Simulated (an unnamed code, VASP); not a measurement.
Two plane-wave programs on Ba3Ta

The input INCAR:

```
ALGO = Fast
EDIFF = 1E-6
ENCUT = 520
GGA = PE
ISIF = 2
ISMEAR = 0
LASPH = T
LCHARG = F
LREAL = F
LWAVE = F
NBANDS = 28
NELM = 80
PREC = Accurate
SIGMA = 0.1
```

The input KPOINTS:

```
k-points
0
Gamma
  4 4 4
```

Contents of POSCAR:

```
Ba3Ta
1.0
    5.0032116442      0.0000000000      0.0000000000
    0.0000000000      5.0032116442      0.0000000000
    0.0000000000      0.0000000000      4.9517856116
Ba Ta
3 1
Direct
    0.0000000000      0.5000000000      0.5000000000
    0.5000000000      0.0000000000      0.5000000000
    0.5000000000      0.5000000000      0.0000000000
    0.0000000000      0.0000000000      0.0000000000
```

Input for the unnamed code:

```yaml
crystal:
  lattice:
    - [5.0032116442, 0.0, 0.0]
    - [0.0, 5.0032116442, 0.0]
    - [0.0, 0.0, 4.9517856116]
  atoms:
    - { symbol: Ba, position: [0.0, 0.5, 0.5] }
    - { symbol: Ba, position: [0.5, 0.0, 0.5] }
    - { symbol: Ba, position: [0.5, 0.5, 0.0] }
    - { symbol: Ta, position: [0.0, 0.0, 0.0] }
basis:
  ecutwfc: 420
kpoints:
  mp_grid: { grid: [4, 4, 4] }
hamiltonian:
  xc: pbe
scf:
  occupations: { method: gaussian, width: 0.1 }
  lower_state_search: "off"
output:
  forces: true
  stress: true
  eigenvalues: true
```

Alike in both runs: task single point; functional PBE; k mesh 4 × 4 × 4; occupations gaussian, width 0.1 eV; no spin polarisation.

```csv
,VASP,unnamed code
version,VASP 6.6.1,unnamed code
potentials or method,"VASP PAW PBE potentials, release 64 (Ba_sv, Ta_pv)","scalar-relativistic, plane waves, PAW"
plane-wave cutoff (eV),520,420
valence electrons in the cell,41,43
```

```csv
,VASP,unnamed code,unnamed code less VASP
gap on the k mesh at the Fermi level (eV),none,none,-
pressure (GPa),7.4,5.9,-1.55
```

A gap of «none» marks a metal or a gap that the smearing closes. VASP's potentials hold 41 valence electrons a cell and the unnamed code's 43, so a difference there can come from the potentials and not from the codes.

Neither program's run includes spin-orbit coupling.

Time and hardware:

- unnamed code: 2.7 s of wall time on 1 thread of an Intel Xeon 6975P-C (Granite Rapids), started by `dft run input.yaml --threads 1 --pin off --max-ram 2560MiB --backend cpu --events-out ev --progress --plain --runs-dir out`.

Each run was timed once on a host shared with other jobs, which can slow it. A run may also have computed things that aren't shown. The unnamed code was a development build. These times show the scale of the cost.
